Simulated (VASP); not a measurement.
# V (Im-3m) in VASP: further runs

Runs on V. Level: PBE. Tasks: single point.

Program: VASP 6.6.1. These are calculated values, not measurements. Logs are shortened: lines on timing, memory, paths and dates and some standing lists are left out, and cuts for length are marked.

**1. The cell of the first run**

The structure is cubic, space group Im-3m (No. 229). Conventional cell: a = 2.997 Å, b = 2.997 Å, c = 2.997 Å, α = 90.00°, β = 90.00°, γ = 90.00°. V (site symmetry m-3m) has 14 V at 2.60 to 3.00 Å within 3.4 Å.

**2. Single point, PBE**

Input file INCAR:

```
ALGO     = Fast           # electronic algorithm
EDIFF    = 1E-6           # SCF threshold, eV
ENCUT    = 520            # plane-wave cutoff, eV
GGA      = PE             # functional
ISIF     = 2              # what is computed and relaxed
ISMEAR   = 0              # smearing method
LASPH    = T              # aspherical terms in the spheres
LCHARG   = T              # write CHGCAR
LELF     = T              # ELF
LREAL    = F              # projectors in reciprocal space
LVHAR    = T            
LWAVE    = F              # write WAVECAR
NBANDS   = 12             # bands
NELM     = 100            # most SCF steps
PREC     = Accurate       # precision mode
SIGMA    = 0.05           # smearing width, eV
```

Input file KPOINTS:

```
k-points
0
Gamma
  20 20 20
```

Input file POSCAR:

```
V
1.0
   -1.4983961038      1.4983961038      1.4983961038
    1.4983961038     -1.4983961038      1.4983961038
    1.4983961038      1.4983961038     -1.4983961038
V
1
Direct
    0.0000000000      0.0000000000      0.0000000000
```

Potentials or basis: VASP PAW PBE potentials, release 64 (V_sv).

Started as:

```
$ cat potpaw_PBE.64/V_sv/POTCAR > POTCAR
$ mpirun -np 1 vasp_std > vasp.out
```

OUTCAR:

```text
EDIFF = 1E-6
   ENCUT = 520
   GGA = PE
   ISIF = 2
   ISMEAR = 0
   LASPH = T
   LREAL = F
   NELM = 100
   PREC = Accurate

 ion  position               nearest neighbor table
   1  0.000  0.000  0.000-

  LATTYP: Found a body centered cubic cell.
 ALAT       =     2.9967922076

  Lattice vectors:

 A1 = (  -1.4983961038,   1.4983961038,   1.4983961038)
 A2 = (   1.4983961038,  -1.4983961038,   1.4983961038)
 A3 = (   1.4983961038,   1.4983961038,  -1.4983961038)

Analysis of symmetry for initial positions (statically):
=====================================================================
 Subroutine PRICEL returns:
 Original cell was already a primitive cell.

 Routine SETGRP: Setting up the symmetry group for a
 body centered cubic supercell.

 Subroutine GETGRP returns: Found 48 space group operations
 (whereof 48 operations were pure point group operations)
 out of a pool of 48 trial point group operations.

The static configuration has the point symmetry O_h .

Analysis of symmetry for dynamics (positions and initial velocities):
=====================================================================
 Subroutine PRICEL returns:
 Original cell was already a primitive cell.

 Routine SETGRP: Setting up the symmetry group for a
 body centered cubic supercell.

 Subroutine GETGRP returns: Found 48 space group operations
 (whereof 48 operations were pure point group operations)
 out of a pool of 48 trial point group operations.

The dynamic configuration has the point symmetry O_h .

 Subroutine INISYM returns: Found 48 space group operations
 (whereof 48 operations are pure point group operations),
 and found     1 'primitive' translations

----------------------------------------------------------------------------------------

                                     Primitive cell

  volume of cell :      13.4567

  direct lattice vectors                    reciprocal lattice vectors
    -1.498396104  1.498396104  1.498396104     0.000000000  0.333690136  0.333690136
     1.498396104 -1.498396104  1.498396104     0.333690136  0.000000000  0.333690136
     1.498396104  1.498396104 -1.498396104     0.333690136  0.333690136  0.000000000

  length of vectors
     2.595298182  2.595298182  2.595298182     0.471909116  0.471909116  0.471909116

  position of ions in fractional coordinates (direct lattice)
     0.000000000  0.000000000  0.000000000

  ion indices of the primitive-cell ions
[... 75 lines left out ...]
   LREAL  =      F    real-space projection
   EDIFFG = 0.1E-04   stopping-criterion for IOM
   NSW    =      0    number of steps for IOM
   IBRION =     -1    ionic relax: 0-MD 1-quasi-New 2-CG
   NFREE  =      0    steps in history (QN), initial steepest desc. (CG)
   ISIF   =      2    stress and relaxation
   ISYM   =      2    0-nonsym 1-usesym 2-fastsym
   POTIM  = 0.5000    time-step for ionic-motion
   TEBEG  =    0.0;   TEEND  =   0.0 temperature during run
   PSTRESS=    0.0 pullay stress
   NELECT =      13.0000    total number of electrons
   NUPDOWN=      -1.0000    fix difference up-down
   EMIN   =  10.00;   EMAX   =-10.00  energy-range for DOS
   EFERMI =   0.00;   METHOD = LEGACY
   ISMEAR =     0;   SIGMA  =   0.05  broadening in eV -4-tet -1-fermi 0-gaus
   EFERMI_NEDOS =   21; number of points for ismear=-14 and -15
   IALGO  =     68    algorithm
   IMIX   =      4    mixing-type and parameters
     AMIX     =   0.40;   BMIX     =  1.00
     AMIX_MAG =   1.60;   BMIX_MAG =  1.00
  volume/ion in A,a.u.               =      13.46        90.81
  Fermi-wavevector in a.u.,A,eV,Ry     =   1.618363  3.058263 35.635009  2.619099
  Thomas-Fermi vector in A             =   2.712638
   LORBIT       =      0    0 simple, 1 ext, 2 COOP (PROOUT), +10 PAW based schemes
   GGA     = PE    functional components
   LHFCALC =     F    Hartree Fock is set to
   AEXX    =    0.0000 exact exchange contribution
   IVDW    =     0    specifies the selected vdW correction
   LEPSILON=     F    determine dielectric tensor
   LRPA    =     F    only Hartree local field effects (RPA)
 non-spin polarized calculation
 RMM-DIIS sequential band-by-band and
 Gauss-broadening in eV      SIGMA  =   0.05
  energy-cutoff  :      520.00
  volume of cell :       13.46
 maximum number of plane-waves:       374
   NGX =  9   NGY =  9   NGZ =  9

 number of electron      12.9999990 magnetization

 Free energy of the ion-electron system (eV)
  ---------------------------------------------------
  ext. energy  EPLUGINS =         0.00000000
  ---------------------------------------------------
  free energy    TOTEN  =        -8.99333422 eV

  energy without entropy =       -8.99081369  energy(sigma->0) =       -8.99207396

 E-fermi :   9.7085     XC(G=0): -12.9105

 val. band max:        9.7080070676   @ k =   0.3000   0.0500   0.0500
 cond. band min:       9.7095064334   @ k =   0.3000   0.0500   0.0000
 fundamental gap:      0.0014993658
 Fermi energy:         9.7085287896

 k-point     1 :       0.0000    0.0000    0.0000
  band No.  band energies     occupation
      1     -54.0054      2.00000
      2     -27.3043      2.00000
      3     -27.3043      2.00000
      4     -27.3043      2.00000
      5       3.1302      2.00000
      6      10.1273      0.00000
      7      10.1273      0.00000
      8      10.1273      0.00000
      9      12.1387      0.00000
     10      12.1387      0.00000
     11      30.2139      0.00000
     12      30.2139      0.00000
[... 331 lines left out ...]
 k-point    24 :       0.2500    0.1000   -0.0000
  band No.  band energies     occupation
      1     -53.8683      2.00000
      2     -27.9121      2.00000
      3     -27.4996      2.00000
      4     -27.3389      2.00000
      5       6.1405      2.00000
      6       9.0642      2.00000
      7       9.4403      2.00000
      8      11.7626      0.00000
      9      12.4252      0.00000
     10      12.6864      0.00000
     11      24.3334      0.00000
     12      26.8202      0.00000

 [... further k-points ...]
[... 5 lines left out ...]
  --------------------------------------------------------------------------------------
  -------------------------------------------------------------------------------------
  Total        0.0326863      0.0326863      0.0326863     -0.0000000      0.0000000     -0.0000000
  in kB        3.8916717      3.8916717      3.8916717     -0.0000000      0.0000000     -0.0000000
  external PRESSURE =       3.8916717 kB  Pullay stress =       0.0000000 kB

 VOLUME and BASIS-vectors are now :
 -----------------------------------------------------------------------------
  energy-cutoff  :      520.00
  volume of cell :       13.46
      direct lattice vectors                 reciprocal lattice vectors
    -1.498396104  1.498396104  1.498396104     0.000000000  0.333690136  0.333690136
     1.498396104 -1.498396104  1.498396104     0.333690136  0.000000000  0.333690136
     1.498396104  1.498396104 -1.498396104     0.333690136  0.333690136  0.000000000

 POSITION                                       TOTAL-FORCE (eV/Angst)
 -----------------------------------------------------------------------------------
      0.00000      0.00000      0.00000        -0.000000     -0.000000      0.000000
 -----------------------------------------------------------------------------------
    total drift:                                0.000000     -0.000000      0.000000

  FREE ENERGIE OF THE ION-ELECTRON SYSTEM (eV)
  ---------------------------------------------------
  free  energy   TOTEN  =        -8.9933342205 eV

  energy  without entropy=       -8.9908136902  energy(sigma->0) =       -8.99207396
```

stdout:

```text
POSCAR found type information on POSCAR V
 POSCAR found :  1 types and       1 ions
 scaLAPACK will be used
 LDA part: xc-table for (Slater+PW92), standard interpolation
 POSCAR, INCAR and KPOINTS ok, starting setup
 FFT: planning ... GRIDC
 FFT: planning ... GRID_SOFT
 FFT: planning ... GRID
 WAVECAR not read
 entering main loop
```

Wall time 17 s (1 thread of Intel Xeon 6975P-C (Granite Rapids), shared host); peak memory 0.15 GiB.

What came out:

```
Free energy            : -8.9933 eV
Pressure               : 0.4 GPa
Band gap on the k mesh : zero (an odd number of electrons rules out a gap without spin polarisation)
```

**3. Single point, PBE, collinear spin (13.40 Å³/atom)**

This run uses another cell than the first one, of 13.40 Å³/atom.

Input file INCAR:

```
SYSTEM = V
  ALGO = Normal
  EDIFF = 1E-6
  ENCUT = 520
  GGA = PE
  ISIF = 2
  ISMEAR = 0
  ISPIN = 2
  LASPH = .TRUE.
  LCHARG = .TRUE.
  LELF = .TRUE.
  LMAXMIX = 4
  LORBIT = 11
  LREAL = .FALSE.
  LVHAR = .TRUE.
  LWAVE = .FALSE.
  MAGMOM = 0.05
  NBANDS = 16
  NELM = 150
  PREC = Accurate
  SIGMA = 0.05
```

Input file KPOINTS:

```
k-points
0
G
  20 20 20
  0 0 0
```

Input file POSCAR:

```
V
1.0
   -1.4963083035      1.4963083035      1.4963083035
    1.4963083035     -1.4963083035      1.4963083035
    1.4963083035      1.4963083035     -1.4963083035
V
1
Direct
    0.0000000000      0.0000000000      0.0000000000
```

Potentials or basis: VASP PAW PBE potentials, release 64 (V_sv).

Started as:

```
$ cat potpaw_PBE.64/V_sv/POTCAR > POTCAR
$ mpirun -np 1 vasp_std > vasp.out
```

It took 38 s on 1 thread of Intel Xeon 6975P-C (Granite Rapids), shared host; peak memory 0.19 GiB.

The run converged. Its results:

| Property | Result |
| --- | --- |
| Free energy | -8.9931 eV |
| Pressure | 1.0 GPa |
| Net moment | 0.00 μB per cell |
| Valence electrons inside the program's atomic spheres | V 11.66 |

Levels at points of the mesh, in eV from the Fermi level:
Spin up:
```tsv
k point	band 2	band 3	band 4	band 5	band 6	band 7	band 8	band 9	band 10	band 11
(0.00, 0.00, 0.00)	-37.00	-37.00	-37.00	-6.59	0.42	0.42	0.42	2.44	2.44	20.54
(0.50, 0.00, 0.00)	-37.91	-37.29	-37.01	-3.18	-1.13	1.67	2.44	2.81	4.15	10.24
(0.50, 0.50, 0.50)	-37.62	-37.62	-37.62	-3.01	-3.01	3.75	3.75	3.75	10.26	10.26
```
Spin down:
```
           k point  band 4  band 5  band 6  band 7  band 8  band 9
(0.00, 0.00, 0.00)  -37.00   -6.59    0.42    0.42    0.42    2.44
(0.50, 0.00, 0.00)  -37.01   -3.18   -1.13    1.67    2.44    2.81
(0.50, 0.50, 0.50)  -37.62   -3.01   -3.01    3.75    3.75    3.75
```

**4. Single point, PBE, collinear spin (13.46 Å³/atom)**

Input file INCAR:

```
SYSTEM = V
PREC = Accurate
ENCUT = 520
EDIFF = 1E-7
ISMEAR = 0
SIGMA = 0.05
LREAL = .FALSE.
LASPH = .TRUE.
NELM = 150
ALGO = Normal
ISIF = 2
LWAVE = .FALSE.
LCHARG = .TRUE.
ISPIN = 2
MAGMOM = 0.05
LORBIT = 11
LMAXMIX = 4
GGA = PE
LELF = .TRUE.
LVHAR = .TRUE.
NBANDS = 16
```

Input file KPOINTS:

```
regular mesh
0
G
  20 20 20
  0 0 0
```

Input file POSCAR:

```
V
1.0
   -1.4983961038      1.4983961038      1.4983961038
    1.4983961038     -1.4983961038      1.4983961038
    1.4983961038      1.4983961038     -1.4983961038
V
1
Direct
    0.0000000000      0.0000000000      0.0000000000
```

Started as:

```
$ cat potpaw_PBE.64/V_sv/POTCAR > POTCAR
$ mpirun -np 1 vasp_std > vasp.out
```

Run time: 44 s. Hardware: 1 thread of Intel Xeon 6975P-C (Granite Rapids), shared host; peak memory 0.19 GiB.

The run converged. Its results:

| Quantity | Value |
| --- | --- |
| Free energy | -8.9933 eV |
| Pressure | 0.2 GPa |
| Net moment | 0.00 μB per cell |
| Valence electrons inside the program's atomic spheres | V 11.65 |

Levels at points of the mesh, in eV from the Fermi level:
Spin up:
| k point | band 4 | band 5 | band 6 | band 7 | band 8 | band 9 | band 10 | band 11 |
| --- | --- | --- | --- | --- | --- | --- | --- | --- |
| (0.00, 0.00, 0.00) | -37.01 | -6.58 | 0.42 | 0.42 | 0.42 | 2.43 | 2.43 | 20.50 |
| (0.50, 0.00, 0.00) | -37.02 | -3.17 | -1.12 | 1.65 | 2.43 | 2.79 | 4.12 | 10.19 |
| (0.50, 0.50, 0.50) | -37.63 | -2.99 | -2.99 | 3.73 | 3.73 | 3.73 | 10.22 | 10.22 |
Spin down:
| k point | band 5 | band 6 | band 7 | band 8 | band 9 | band 10 |
| --- | --- | --- | --- | --- | --- | --- |
| (0.00, 0.00, 0.00) | -6.58 | 0.42 | 0.42 | 0.42 | 2.43 | 2.43 |
| (0.50, 0.00, 0.00) | -3.17 | -1.12 | 1.65 | 2.43 | 2.79 | 4.12 |
| (0.50, 0.50, 0.50) | -2.99 | -2.99 | 3.73 | 3.73 | 3.73 | 10.22 |

**5. Summary**

```csv
spin,cell,gap on the mesh (eV),pressure (GPa),moment (μB)
off,"a = 2.595 Å, angles 109.5°, 1 atom",none,0.4,-
collinear,"a = 2.592 Å, angles 109.5°, 1 atom",none,1.0,0.00
collinear,"a = 2.595 Å, angles 109.5°, 1 atom",none,0.2,0.00
```

Alike in all rows: task single point; level PBE; potentials or basis VASP PAW PBE potentials, release 64 (V_sv); k mesh 20 × 20 × 20; cutoff (eV) 520; smearing gaussian 0.05 eV.

Total energies depend on the potentials used, so only differences within one code and one set of settings carry meaning.
